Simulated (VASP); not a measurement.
# Ti2WO4 (P4/mmm) in VASP: a series of runs

The runs below take Ti2WO4 through single point, relaxation of cell and atoms, with PBE.

Everything below comes from runs of VASP 6.6.1. Logs are shortened: lines on timing, memory, paths and dates and some standing lists are left out, and cuts for length are marked.

### Step 1. The cell of the first run

Symmetry: P4/mmm, No. 123, tetragonal system. The conventional cell has a = 5.254 Å, b = 5.254 Å, c = 2.755 Å, α = 90.00°, β = 90.00°, γ = 90.00°. Within 3.1 Å of Ti (site symmetry mmm) lie 8 O at 2.31 Å and 2 Ti at 2.76 Å and 4 W at 2.97 Å. Within 2.6 Å of W (site symmetry 4/mmm) lie 4 O at 1.95 Å. O (site symmetry m2m) has 1 W at 1.95 Å and 4 Ti at 2.31 Å and 2 O at 2.49 Å within 2.6 Å.

The cell was generated, and may not be a known phase.

### Step 2. Single point, PBE, collinear spin

INCAR

```
PREC = Accurate
ENCUT = 520
EDIFF = 1E-7
ISMEAR = 0
SIGMA = 0.15
LREAL = False
LASPH = True
NELM = 150
ALGO = Normal
ISIF = 2
LWAVE = False
LCHARG = True
ISPIN = 2
MAGMOM = 1 1 0 0 0 0 0
LORBIT = 11
LMAXMIX = 4
GGA = PE
LELF = True
LVHAR = True
NBANDS = 44
```

KPOINTS

```
Automatic mesh
0
Gamma
  2 2 4
```

POSCAR

```
Ti2WO4
1.0
    5.2538232429      0.0000000000      0.0000000000
    0.0000000000      5.2538232429      0.0000000000
    0.0000000000      0.0000000000      2.7554790858
Ti W O
2 1 4
Direct
    0.5000000000      0.0000000000      0.5000000000
    0.0000000000      0.5000000000      0.5000000000
    0.0000000000      0.0000000000      0.0000000000
    0.2626860271      0.2626860271      0.0000000000
    0.7373139729      0.2626860271      0.0000000000
    0.7373139729      0.7373139729      0.0000000000
    0.2626860271      0.7373139729      0.0000000000
```

Potentials or basis: VASP PAW PBE potentials, release 64 (Ti_sv, W_sv, O).

On the command line:

```
$ cat potpaw_PBE.64/Ti_sv/POTCAR potpaw_PBE.64/W_sv/POTCAR potpaw_PBE.64/O/POTCAR > POTCAR
$ mpirun -np 1 vasp_std > vasp.out
```

OUTCAR:

```text
PREC = Accurate
   ENCUT = 520
   EDIFF = 1E-7
   ISMEAR = 0
   LREAL = False
   LASPH = True
   NELM = 150
   ISIF = 2
   ISPIN = 2
   LORBIT = 11
   GGA = PE

 ion  position               nearest neighbor table
   1  0.500  0.000  0.500-   4 2.31   5 2.31   6 2.31   7 2.31   4 2.31   5 2.31   6 2.31   7 2.31
                             3 2.97   3 2.97   3 2.97   3 2.97
   2  0.000  0.500  0.500-   4 2.31   5 2.31   6 2.31   7 2.31   4 2.31   5 2.31   6 2.31   7 2.31
                             3 2.97   3 2.97   3 2.97   3 2.97
   3  0.000  0.000  0.000-   4 1.95   5 1.95   6 1.95   7 1.95   1 2.97   2 2.97   1 2.97   2 2.97
                             2 2.97   2 2.97   1 2.97   1 2.97
   4  0.263  0.263  0.000-   3 1.95   2 2.31   1 2.31   1 2.31   2 2.31
   5  0.737  0.263  0.000-   3 1.95   2 2.31   1 2.31   1 2.31   2 2.31
   6  0.737  0.737  0.000-   3 1.95   2 2.31   1 2.31   1 2.31   2 2.31
   7  0.263  0.737  0.000-   3 1.95   2 2.31   1 2.31   1 2.31   2 2.31

  LATTYP: Found a simple tetragonal cell.
 ALAT       =     5.2538232429
 C/A-ratio  =     0.5244712200

  Lattice vectors:

 A1 = (   5.2538232429,   0.0000000000,   0.0000000000)
 A2 = (   0.0000000000,   5.2538232429,   0.0000000000)
 A3 = (   0.0000000000,   0.0000000000,   2.7554790858)

Analysis of symmetry for initial positions (statically):
=====================================================================
 Subroutine PRICEL returns:
 Original cell was already a primitive cell.

 Routine SETGRP: Setting up the symmetry group for a
 simple tetragonal supercell.

 Subroutine GETGRP returns: Found 16 space group operations
 (whereof 16 operations were pure point group operations)
 out of a pool of 16 trial point group operations.

The static configuration has the point symmetry D_4h.

Analysis of symmetry for dynamics (positions and initial velocities):
=====================================================================
 Subroutine PRICEL returns:
 Original cell was already a primitive cell.

 Routine SETGRP: Setting up the symmetry group for a
 simple tetragonal supercell.

 Subroutine GETGRP returns: Found 16 space group operations
 (whereof 16 operations were pure point group operations)
 out of a pool of 16 trial point group operations.

The dynamic configuration has the point symmetry D_4h.

Analysis of structural, dynamic, and magnetic symmetry:
=====================================================================
 Subroutine PRICEL returns:
 Original cell was already a primitive cell.

 Routine SETGRP: Setting up the symmetry group for a
 simple tetragonal supercell.

 Subroutine GETGRP returns: Found 16 space group operations
 (whereof 16 operations were pure point group operations)
 out of a pool of 16 trial point group operations.

The overall configuration has the point symmetry D_4h.

 Subroutine INISYM returns: Found 16 space group operations
 (whereof 16 operations are pure point group operations),
 and found     1 'primitive' translations

----------------------------------------------------------------------------------------

                                     Primitive cell

  volume of cell :      76.0585

  direct lattice vectors                    reciprocal lattice vectors
     5.253823243  0.000000000  0.000000000     0.190337580  0.000000000  0.000000000
     0.000000000  5.253823243  0.000000000     0.000000000  0.190337580  0.000000000
     0.000000000  0.000000000  2.755479086     0.000000000  0.000000000  0.362913297

  length of vectors
     5.253823243  5.253823243  2.755479086     0.190337580  0.190337580  0.362913297

  position of ions in fractional coordinates (direct lattice)
     0.500000000  0.000000000  0.500000000
     0.000000000  0.500000000  0.500000000
     0.000000000  0.000000000  0.000000000
     0.262686027  0.262686027  0.000000000
     0.737313973  0.262686027  0.000000000
     0.737313973  0.737313973  0.000000000
     0.262686027  0.737313973  0.000000000

  ion indices of the primitive-cell ions
   primitive index   ion index
                 1           1
                 2           2
                 3           3
                 4           4
                 5           5
[... 41 lines left out ...]
   number of dos      NEDOS =    301   number of ions     NIONS =      7
   total plane-waves  NPLWV =  32000
   dimension x,y,z NGX =    40 NGY =   40 NGZ =   20
   dimension x,y,z NGXF=    80 NGYF=   80 NGZF=   40
   ions per type =               2   1   4
   NGX,Y,Z   is equivalent  to a cutoff of  12.66, 12.66, 12.07 a.u.
   NGXF,Y,Z  is equivalent  to a cutoff of  25.31, 25.31, 24.13 a.u.
 SYSTEM =  unknown system
   PREC   = accura    normal or accurate (medium, high low for compatibility)
   ISTART =      0    job   : 0-new  1-cont  2-samecut
   ICHARG =      2    charge: 1-file 2-atom 10-const
   ISPIN  =      2    spin polarized calculation?
   LNONCOLLINEAR =      F non collinear calculations
   LSORBIT =      F    spin-orbit coupling
   LASPH  =      T    aspherical Exc in radial PAW
   ENCUT  =  520.0 eV  38.22 Ry    6.18 a.u.   9.77  9.77  5.12*2*pi/ulx,y,z
   NELM   =    150;   NELMIN=  2; NELMDL= -5     # of ELM steps
   EDIFF  = 0.1E-06   stopping-criterion for ELM
   LREAL  =      F    real-space projection
   EDIFFG = 0.1E-05   stopping-criterion for IOM
   NSW    =      0    number of steps for IOM
   IBRION =     -1    ionic relax: 0-MD 1-quasi-New 2-CG
   NFREE  =      0    steps in history (QN), initial steepest desc. (CG)
   ISIF   =      2    stress and relaxation
   ISYM   =      2    0-nonsym 1-usesym 2-fastsym
   POTIM  = 0.5000    time-step for ionic-motion
   TEBEG  =    0.0;   TEEND  =   0.0 temperature during run
   PSTRESS=    0.0 pullay stress
   NELECT =      62.0000    total number of electrons
   NUPDOWN=      -1.0000    fix difference up-down
   EMIN   =  10.00;   EMAX   =-10.00  energy-range for DOS
   EFERMI =   0.00;   METHOD = LEGACY
   ISMEAR =     0;   SIGMA  =   0.15  broadening in eV -4-tet -1-fermi 0-gaus
   EFERMI_NEDOS =   21; number of points for ismear=-14 and -15
   IALGO  =     38    algorithm
   IMIX   =      4    mixing-type and parameters
     AMIX     =   0.40;   BMIX     =  1.00
     AMIX_MAG =   1.60;   BMIX_MAG =  1.00
  volume/ion in A,a.u.               =      10.87        73.32
  Fermi-wavevector in a.u.,A,eV,Ry     =   1.529288  2.889936 31.820257  2.338723
  Thomas-Fermi vector in A             =   2.636930
   LORBIT       =     11    0 simple, 1 ext, 2 COOP (PROOUT), +10 PAW based schemes
   GGA     = PE    functional components
   LHFCALC =     F    Hartree Fock is set to
   AEXX    =    0.0000 exact exchange contribution
   IVDW    =     0    specifies the selected vdW correction
   LEPSILON=     F    determine dielectric tensor
   LRPA    =     F    only Hartree local field effects (RPA)
 spin polarized calculation
 Gauss-broadening in eV      SIGMA  =   0.15
  energy-cutoff  :      520.00
  volume of cell :       76.06
 maximum number of plane-waves:      2080
 NGX is ok and might be reduce to    40

 number of electron      61.9999998 magnetization       0.1427262

 number of electron      61.9999997 magnetization      -0.0002658

 Free energy of the ion-electron system (eV)
  ---------------------------------------------------
  ext. energy  EPLUGINS =         0.00000000
  ---------------------------------------------------
  free energy    TOTEN  =       -61.41487963 eV

  energy without entropy =      -61.37663264  energy(sigma->0) =      -61.39575614

 E-fermi :   8.6838     XC(G=0): -12.0952

 val. band max:        8.5697152959   @ k =   0.5000   0.0000   0.2500
 cond. band min:       8.7890361130   @ k =   0.5000   0.0000   0.0000
 fundamental gap:      0.2193208171
 Fermi energy:         8.6837767232

 spin component 1

 k-point     1 :       0.0000    0.0000    0.0000
  band No.  band energies     occupation
      1     -66.2529      1.00000
      2     -49.5646      1.00000
      3     -49.5603      1.00000
      4     -30.8776      1.00000
      5     -30.8776      1.00000
      6     -29.8145      1.00000
[... 403 lines left out ...]
     42      12.9156      0.00000
     43      14.9089      0.00000
 Fermi energy:         8.6837767232

 spin component 2

 k-point     1 :       0.0000    0.0000    0.0000
  band No.  band energies     occupation
      1     -66.2529      1.00000
      2     -49.5647      1.00000
      3     -49.5604      1.00000
      4     -30.8776      1.00000
      5     -30.8776      1.00000
      6     -29.8145      1.00000
[... 403 lines left out ...]
     42      12.9156      0.00000
     43      14.9089      0.00000
 [bands above 43 left out]

------------------------ aborting loop because EDIFF is reached ----------------------------------------

  FORCE on cell =-STRESS in cart. coord.  units (eV):
  Direction    XX          YY          ZZ          XY          YZ          ZX
  --------------------------------------------------------------------------------------
  -------------------------------------------------------------------------------------
  Total        0.5446519      0.5446519     -0.1790659      0.0000000      0.0000000     -0.0000000
  in kB       11.4731216     11.4731216     -3.7720331      0.0000000      0.0000000     -0.0000000
  external PRESSURE =       6.3914034 kB  Pullay stress =       0.0000000 kB

 VOLUME and BASIS-vectors are now :
 -----------------------------------------------------------------------------
  energy-cutoff  :      520.00
  volume of cell :       76.06
      direct lattice vectors                 reciprocal lattice vectors
     5.253823243  0.000000000  0.000000000     0.190337580  0.000000000  0.000000000
     0.000000000  5.253823243  0.000000000     0.000000000  0.190337580  0.000000000
     0.000000000  0.000000000  2.755479086     0.000000000  0.000000000  0.362913297

 POSITION                                       TOTAL-FORCE (eV/Angst)
 -----------------------------------------------------------------------------------
      2.62691      0.00000      1.37774         0.000000      0.000000      0.000000
      0.00000      2.62691      1.37774         0.000000      0.000000      0.000000
      0.00000      0.00000      0.00000         0.000000      0.000000      0.000000
      1.38011      1.38011      0.00000         0.098555      0.098555     -0.000000
      3.87372      1.38011      0.00000        -0.098555      0.098555      0.000000
      3.87372      3.87372      0.00000        -0.098555     -0.098555      0.000000
      1.38011      3.87372      0.00000         0.098555     -0.098555     -0.000000
 -----------------------------------------------------------------------------------
    total drift:                                0.000000      0.000000     -0.000000

  FREE ENERGIE OF THE ION-ELECTRON SYSTEM (eV)
  ---------------------------------------------------
  free  energy   TOTEN  =       -61.4148796284 eV

  energy  without entropy=      -61.3766326435  energy(sigma->0) =      -61.39575614

 total charge

# of ion       s       p       d       tot
------------------------------------------
    1        2.124   6.098   1.862  10.083
    2        2.124   6.098   1.862  10.083
    3        2.420   6.459   3.389  12.268
    4        1.574   3.438   0.000   5.011
    5        1.574   3.438   0.000   5.011
    6        1.574   3.438   0.000   5.011
    7        1.574   3.438   0.000   5.011
--------------------------------------------------
tot         12.962  32.405   7.113  52.479

 magnetization (x)

# of ion       s       p       d       tot
------------------------------------------
    1       -0.000  -0.000  -0.000  -0.000
    2       -0.000  -0.000  -0.000  -0.000
    3       -0.000  -0.000  -0.000  -0.000
    4       -0.000   0.000   0.000   0.000
    5       -0.000   0.000   0.000   0.000
    6       -0.000   0.000   0.000   0.000
    7       -0.000   0.000   0.000   0.000
--------------------------------------------------
tot         -0.000   0.000  -0.000  -0.000
```

It took 82 s on 1 thread of Intel Xeon Platinum 8259CL at 2.50GHz (Skylake/Cascade Lake), shared host; peak memory 0.23 GiB.

What came out:

```
Free energy                                           : -61.4149 eV
Pressure                                              : 0.6 GPa
Largest force                                         : 0.139 eV/Å
Band gap on the k mesh                                : zero (filled and empty bands overlap)
Net moment                                            : 0.00 μB per cell
Valence electrons inside the program's atomic spheres : Ti 10.08; W 12.27; O 5.01
```

Forces in eV/Å, atoms in the order of the input:
```
Ti   0.000  0.000  0.000
Ti   0.000  0.000  0.000
W    0.000  0.000  0.000
O    0.099  0.099  0.000
O   -0.099  0.099  0.000
O   -0.099 -0.099  0.000
O    0.099 -0.099  0.000
```

Levels at points of the mesh, in eV from the Fermi level:
Spin up:
| k point | band 27 | band 28 | band 29 | band 30 | band 31 | band 32 | band 33 | band 34 | band 35 | band 36 |
| --- | --- | --- | --- | --- | --- | --- | --- | --- | --- | --- |
| (0.00, 0.00, 0.00) | -3.21 | -3.21 | -2.95 | -1.94 | -1.80 | -0.48 | 0.75 | 0.75 | 0.80 | 1.50 |
| (0.50, 0.00, 0.00) | -3.80 | -3.58 | -2.92 | -1.50 | -1.32 | 0.11 | 0.35 | 1.32 | 1.48 | 1.57 |
| (0.50, 0.50, 0.00) | -3.96 | -3.94 | -3.94 | -1.23 | -1.23 | 0.57 | 0.57 | 1.03 | 1.16 | 1.28 |
| (0.00, 0.00, 0.50) | -3.04 | -3.04 | -0.89 | -0.77 | -0.77 | 0.27 | 0.27 | 0.37 | 0.80 | 1.15 |
| (0.50, 0.00, 0.50) | -4.43 | -2.54 | -2.18 | -0.96 | -0.23 | 1.18 | 1.48 | 1.71 | 1.74 | 1.81 |
| (0.50, 0.50, 0.50) | -3.63 | -3.63 | -2.06 | -2.06 | 0.52 | 0.76 | 1.02 | 1.02 | 2.09 | 2.35 |
Spin down:
| k point | band 28 | band 29 | band 30 | band 31 | band 32 | band 33 | band 34 | band 35 |
| --- | --- | --- | --- | --- | --- | --- | --- | --- |
| (0.00, 0.00, 0.00) | -3.21 | -2.95 | -1.94 | -1.80 | -0.48 | 0.75 | 0.75 | 0.80 |
| (0.50, 0.00, 0.00) | -3.58 | -2.92 | -1.50 | -1.32 | 0.11 | 0.35 | 1.32 | 1.48 |
| (0.50, 0.50, 0.00) | -3.94 | -3.94 | -1.23 | -1.23 | 0.57 | 0.57 | 1.03 | 1.16 |
| (0.00, 0.00, 0.50) | -3.04 | -0.89 | -0.77 | -0.77 | 0.27 | 0.27 | 0.37 | 0.80 |
| (0.50, 0.00, 0.50) | -2.54 | -2.18 | -0.96 | -0.23 | 1.18 | 1.48 | 1.71 | 1.74 |
| (0.50, 0.50, 0.50) | -3.63 | -2.06 | -2.06 | 0.52 | 0.76 | 1.02 | 1.02 | 2.09 |

Caveat: the k points lie up to 0.60 Å⁻¹ apart, too coarse for converged energies and pressures of a metal; spin-orbit coupling is left out, which moves the levels of the heavy elements; semilocal functionals often make such compounds metallic where correlation or magnetic order opens a gap, which also shifts bond lengths.

### Step 3. Single point, PBE

This run uses another cell than the first one, of 10.72 Å³/atom.

INCAR

```
ALGO = Normal
EDIFF = 1E-7
ENCUT = 520
GGA = PE
ISIF = 2
ISMEAR = 0
LASPH = T
LCHARG = F
LREAL = F
LWAVE = F
NBANDS = 40
NELM = 60
PREC = Accurate
SIGMA = 0.1
```

KPOINTS

```
k-points
0
Gamma
  6 6 12
```

POSCAR

```
Ti2WO4
1.0
    5.2717942981      0.0000000000      0.0000000000
    0.0000000000      5.2717942981      0.0000000000
    0.0000000000      0.0000000000      2.7004331132
Ti W O
2 1 4
Direct
    0.5000000000      0.0000000000      0.5000000000
    0.0000000000      0.5000000000      0.5000000000
    0.0000000000      0.0000000000      0.0000000000
    0.2626880661      0.2626880661      0.0000000000
    0.7373119339      0.2626880661      0.0000000000
    0.7373119339      0.7373119339      0.0000000000
    0.2626880661      0.7373119339      0.0000000000
```

Potentials or basis: VASP PAW PBE potentials, release 64 (Ti_sv, W_sv, O).

On the command line:

```
$ cat potpaw_PBE.64/Ti_sv/POTCAR potpaw_PBE.64/W_sv/POTCAR potpaw_PBE.64/O/POTCAR > POTCAR
$ mpirun -np 1 vasp_std > vasp.out
```

Run time: 3.3 min. Hardware: 1 thread of Intel Xeon Platinum 8259CL at 2.50GHz (Skylake/Cascade Lake), shared host; peak memory 0.31 GiB.

It converged, with:

* Free energy: -61.5999 eV
* Pressure: 1.2 GPa
* Largest force: 0.141 eV/Å
* Band gap on the k mesh: zero (bands 31 and 32 overlap by 1.20 eV)

Forces on the atoms (eV/Å):
```
Ti   0.000  0.000  0.000
Ti   0.000  0.000  0.000
W    0.000  0.000  0.000
O    0.100  0.100  0.000
O   -0.100  0.100  0.000
O   -0.100 -0.100  0.000
O    0.100 -0.100  0.000
```

Stress tensor (GPa, compression positive):
```
1.55 0.00 0.00
0.00 1.55 0.00
0.00 0.00 0.43
```

Levels at points of the mesh, in eV from the Fermi level:
| k point | band 28 | band 29 | band 30 | band 31 | band 32 | band 33 | band 34 | band 35 |
| --- | --- | --- | --- | --- | --- | --- | --- | --- |
| (0.00, 0.00, 0.00) | -3.23 | -2.76 | -1.98 | -1.90 | -0.51 | 0.96 | 0.97 | 0.97 |
| (0.50, 0.00, 0.00) | -3.36 | -2.94 | -1.59 | -1.36 | 0.10 | 0.42 | 1.54 | 1.66 |
| (0.50, 0.50, 0.00) | -3.70 | -3.70 | -1.29 | -1.29 | 0.67 | 0.67 | 1.22 | 1.40 |
| (0.00, 0.00, 0.50) | -3.01 | -0.96 | -0.96 | -0.78 | 0.28 | 0.28 | 0.43 | 0.86 |
| (0.50, 0.00, 0.50) | -2.52 | -2.26 | -1.14 | -0.14 | 1.23 | 1.60 | 1.73 | 1.81 |
| (0.50, 0.50, 0.50) | -3.58 | -2.16 | -2.16 | 0.53 | 0.82 | 1.12 | 1.12 | 2.05 |

Caveat: spin-orbit coupling is left out, which moves the levels of the heavy elements; semilocal functionals often make such compounds metallic where correlation or magnetic order opens a gap, which also shifts bond lengths.

[end of part 1 of 2]

The gap in the log of VASP goes by the Fermi energy; the results here count the filled bands.